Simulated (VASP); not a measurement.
# Cr (P6_3/mmc) in VASP: further runs, part 2 of 2

VASP 6.6.1.

## (5) Single point, LDA (12.66 Å³/atom)

This run uses another cell than the first one, of 12.66 Å³/atom.

The input, INCAR:

```
PREC = Accurate
ENCUT = 520
EDIFF = 1E-6
ISMEAR = -1
SIGMA = 0.03
LREAL = False
LASPH = True
NELM = 60
ALGO = Normal
ISIF = 2
LWAVE = False
LCHARG = True
LELF = True
LVHAR = True
NBANDS = 19
```

The input, KPOINTS:

```
regular mesh
0
Gamma
  12 12 7
```

The input, POSCAR:

```
Cr
1.0
    2.6203381898      0.0000000000      0.0000000000
   -1.3101690949      2.2692794389      0.0000000000
    0.0000000000      0.0000000000      4.2578081861
Cr
2
Direct
    0.3333333333      0.6666666667      0.2500000000
    0.6666666667      0.3333333333      0.7500000000
```

Potentials or basis: VASP PAW LDA potentials, release 64 (Cr_pv).

Launch:

```
$ cat potpaw_LDA.64/Cr_pv/POTCAR > POTCAR
$ mpirun -np 1 vasp_std > vasp.out
```

OUTCAR:

```text
PREC = Accurate
   ENCUT = 520
   EDIFF = 1E-6
   ISMEAR = -1
   LREAL = False
   LASPH = True
   NELM = 60
   ISIF = 2

 ion  position               nearest neighbor table
   1  0.333  0.667  0.250-   2 2.61   2 2.61   2 2.61   2 2.61   2 2.61   2 2.61
   2  0.667  0.333  0.750-   1 2.61   1 2.61   1 2.61   1 2.61   1 2.61   1 2.61

  LATTYP: Found a hexagonal cell.
 ALAT       =     2.6203381898
 C/A-ratio  =     1.6249078850

  Lattice vectors:

 A1 = (   2.6203381898,   0.0000000000,   0.0000000000)
 A2 = (  -1.3101690949,   2.2692794389,   0.0000000000)
[... 190 lines left out ...]
      4     -32.7363      2.00000
      5     -32.7363      2.00000
      6     -32.7031      2.00000
[... 505 lines left out ...]
      6     -32.8033      2.00000
[... 11 lines left out ...]
     18      15.0582      0.00000
     19      15.0647      0.00000

 [... further k-points ...]
[... 5 lines left out ...]
  --------------------------------------------------------------------------------------
  -------------------------------------------------------------------------------------
  Total       -4.7608558     -4.7608558     -3.3111743     -0.0000000     -0.0000000      0.0000000
  in kB     -301.2757624   -301.2757624   -209.5372320     -0.0000000     -0.0000000      0.0000000
  external PRESSURE =    -270.6962523 kB  Pullay stress =       0.0000000 kB

 VOLUME and BASIS-vectors are now :
 -----------------------------------------------------------------------------
  energy-cutoff  :      520.00
  volume of cell :       25.32
      direct lattice vectors                 reciprocal lattice vectors
     2.620338190  0.000000000  0.000000000     0.381630128  0.220334257  0.000000000
    -1.310169095  2.269279439  0.000000000     0.000000000  0.440668515  0.000000000
     0.000000000  0.000000000  4.257808186     0.000000000  0.000000000  0.234862623

 POSITION                                       TOTAL-FORCE (eV/Angst)
 -----------------------------------------------------------------------------------
     -0.00000      1.51285      1.06445        -0.000000      0.000000      0.000000
      1.31017      0.75643      3.19336         0.000000      0.000000      0.000000
 -----------------------------------------------------------------------------------
    total drift:                                0.000000     -0.000000      0.000000

  FREE ENERGIE OF THE ION-ELECTRON SYSTEM (eV)
  ---------------------------------------------------
  free  energy   TOTEN  =       -20.0399866954 eV

  energy  without entropy=      -20.0244852794  energy(sigma->0) =      -20.03223599
```

OSZICAR:

```text
N       E                     dE             d eps       ncg     rms          rms(c)
DAV:   1     0.239536196256E+03    0.23954E+03   -0.14523E+04  2904   0.156E+03
DAV:   2    -0.154342513331E+02   -0.25497E+03   -0.25020E+03  2939   0.439E+02
DAV:   3    -0.233994082007E+02   -0.79652E+01   -0.78539E+01  3022   0.927E+01
DAV:   4    -0.235138776737E+02   -0.11447E+00   -0.11428E+00  3895   0.999E+00
DAV:   5    -0.235161767144E+02   -0.22990E-02   -0.22839E-02  3234   0.137E+00    0.148E+01
DAV:   6    -0.201438663898E+02    0.33723E+01   -0.21383E+01  2981   0.483E+01    0.249E+00
DAV:   7    -0.200649312525E+02    0.78935E-01   -0.61129E-01  3035   0.859E+00    0.950E-01
DAV:   8    -0.200400627242E+02    0.24869E-01   -0.17127E-02  3984   0.146E+00    0.129E-01
DAV:   9    -0.200399687460E+02    0.93978E-04   -0.14401E-03  3453   0.250E-01    0.520E-02
DAV:  10    -0.200399901877E+02   -0.21442E-04   -0.11882E-04  3113   0.985E-02    0.173E-02
DAV:  11    -0.200399866431E+02    0.35446E-05   -0.28178E-05  3195   0.472E-02    0.161E-03
DAV:  12    -0.200399866954E+02   -0.52305E-07   -0.65782E-07  2003   0.664E-03
   1 F= -.20039987E+02 E0= -.20032236E+02  d E =-.155014E-01
```

Wall time 12 s (1 thread of Intel Xeon 6975P-C (Granite Rapids), shared host); peak memory 0.14 GiB.

Results:

| Property | Result |
| --- | --- |
| Free energy | -20.0400 eV |
| Pressure | -27.1 GPa |
| Band gap on the k mesh | zero (bands 12 and 13 overlap by 1.09 eV) |

Levels at points of the mesh, in eV from the Fermi level:
| k point | band 9 | band 10 | band 11 | band 12 | band 13 | band 14 | band 15 | band 16 |
| --- | --- | --- | --- | --- | --- | --- | --- | --- |
| (0.00, 0.00, 0.00) | -0.39 | -0.37 | -0.37 | 0.07 | 0.07 | 0.60 | 0.60 | 0.81 |
| (0.50, 0.00, 0.00) | -2.95 | -0.90 | -0.54 | -0.40 | 0.10 | 2.26 | 2.39 | 2.47 |

Caveat: the cell stands under tension; the run has no spin polarisation.

## (6) Single point, LDA (13.36 Å³/atom)

This run uses another cell than the first one, of 13.36 Å³/atom.

The input, INCAR:

```
ALGO = Normal
EDIFF = 1E-6
ENCUT = 520
ISIF = 2
ISMEAR = -1
LASPH = True
LCHARG = False
LREAL = False
LWAVE = False
NBANDS = 19
NELM = 60
PREC = Accurate
SIGMA = 0.03
```

The input, KPOINTS:

```
k-points
0
Gamma
  12 12 7
```

The input, POSCAR:

```
Cr
1.0
    2.6679911117      0.0000000000      0.0000000000
   -1.3339955559      2.3105480799      0.0000000000
    0.0000000000      0.0000000000      4.3352397947
Cr
2
Direct
    0.3333333333      0.6666666667      0.2500000000
    0.6666666667      0.3333333333      0.7500000000
```

Potentials or basis: VASP PAW LDA potentials, release 64 (Cr_pv).

Launch:

```
$ cat potpaw_LDA.64/Cr_pv/POTCAR > POTCAR
$ mpirun -np 1 vasp_std > vasp.out
```

Run time: 11 s. Hardware: 1 thread of Intel Xeon 6975P-C (Granite Rapids), shared host; peak memory 0.14 GiB.

Results (log left out):

- Free energy: -19.7701 eV
- Pressure: -34.2 GPa
- Band gap on the k mesh: zero (bands 12 and 13 overlap by 0.99 eV)

Stress tensor (GPa, compression positive):
```
-37.02   0.00   0.00
  0.00 -37.02   0.00
  0.00   0.00 -28.45
```

Levels at points of the mesh, in eV from the Fermi level:
```csv
k point,band 8,band 9,band 10,band 11,band 12,band 13,band 14,band 15,band 16,band 17
"(0.00, 0.00, 0.00)",-3.49,-0.35,-0.34,-0.34,0.07,0.07,0.56,0.56,0.73,1.91
"(0.50, 0.00, 0.00)",-3.05,-2.73,-0.89,-0.49,-0.38,0.09,2.10,2.21,2.28,3.51
```

Caveat: the cell stands under tension; the run has no spin polarisation. Spin polarisation is off, so any magnetic state and its effect on volume and gap are missing.

## (7) Summary

| cell | gap on the mesh (eV) | pressure (GPa) |
| --- | --- | --- |
| a = 2.433, b = 2.433, c = 3.953 Å, angles 90.0, 90.0, 120.0°, 2 atoms | none | 31.2 |
| a = 2.519, b = 2.519, c = 4.094 Å, angles 90.0, 90.0, 120.0°, 2 atoms | none | -3.1 |
| a = 2.571, b = 2.571, c = 4.177 Å, angles 90.0, 90.0, 120.0°, 2 atoms | none | -17.1 |
| a = 2.620, b = 2.620, c = 4.258 Å, angles 90.0, 90.0, 120.0°, 2 atoms | none | -27.1 |
| a = 2.668, b = 2.668, c = 4.335 Å, angles 90.0, 90.0, 120.0°, 2 atoms | none | -34.2 |

Alike in all rows: task single point; level LDA; potentials or basis VASP PAW LDA potentials, release 64 (Cr_pv); no spin polarisation; k mesh 12 × 12 × 7; cutoff (eV) 520; smearing fermi-dirac 0.03 eV.

Caveats: the run has no spin polarisation; the cell stands under tension (at least some runs); the cell stands under pressure (at least some runs).

Total energies depend on the potentials used, so only differences within one code and one set of settings carry meaning.
